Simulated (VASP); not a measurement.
Here is a VASP 6.6.1 calculation.

INCAR

```
SYSTEM = Si2SnB3
ALGO = Normal
EDIFF = 1E-6
ENCUT = 500
GGA = PE
GGA_COMPAT = .FALSE.
ISIF = 2
ISMEAR = 0
LASPH = .TRUE.
LCHARG = .TRUE.
LELF = .TRUE.
LREAL = .FALSE.
LVHAR = .TRUE.
LWAVE = .FALSE.
NBANDS = 24
NELM = 120
PREC = Accurate
SIGMA = 0.2
```

File KPOINTS:

```
k-points
0
G
  5 5 3
  0 0 0
```

POSCAR

```
Si2SnB3
1.0
    4.2349153416      0.0000000000      0.0000000000
    0.0000000000      4.2349153416      0.0000000000
    0.0000000000      0.0000000000      8.1004334787
Si Sn B
2 1 3
Direct
    0.5000000000      0.5000000000      0.1383038024
    0.5000000000      0.5000000000      0.8616961976
    0.5000000000      0.5000000000      0.5000000000
    0.0000000000      0.5000000000      0.5000000000
    0.5000000000      0.0000000000      0.5000000000
    0.0000000000      0.0000000000      0.0000000000
```

Potentials or basis: VASP PAW PBE potentials, release 64 (Si, Sn_d, B).

The run is started by

```sh
$ cat potpaw_PBE.64/Si/POTCAR potpaw_PBE.64/Sn_d/POTCAR potpaw_PBE.64/B/POTCAR > POTCAR
$ mpirun -np 1 vasp_std > vasp.out
```

Problem. What does it give for the band gap on the k mesh?

Solution. Zero (an odd number of electrons rules out a gap without spin polarisation).

Problem. What does it give for the pressure?

Solution. 0.1 GPa.

Problem. Predict the largest force.

Solution. 0.007 eV/Å.

Forces on the atoms (eV/Å):
```
Si   0.000  0.000 -0.007
Si   0.000  0.000  0.007
Sn   0.000  0.000  0.000
B    0.000  0.000  0.000
B    0.000  0.000  0.000
B    0.000  0.000  0.000
```

Caveat: spin-orbit coupling is left out, which moves the levels of the heavy elements; an odd number of electrons without spin polarisation forces a metal; a magnetic or distorted state may lie lower.

The PBE single point behind this (6 atoms in its input) took 49 s (wall time) on one MPI rank of Intel Xeon (Emerald Rapids). The host was shared, so the time is rough.
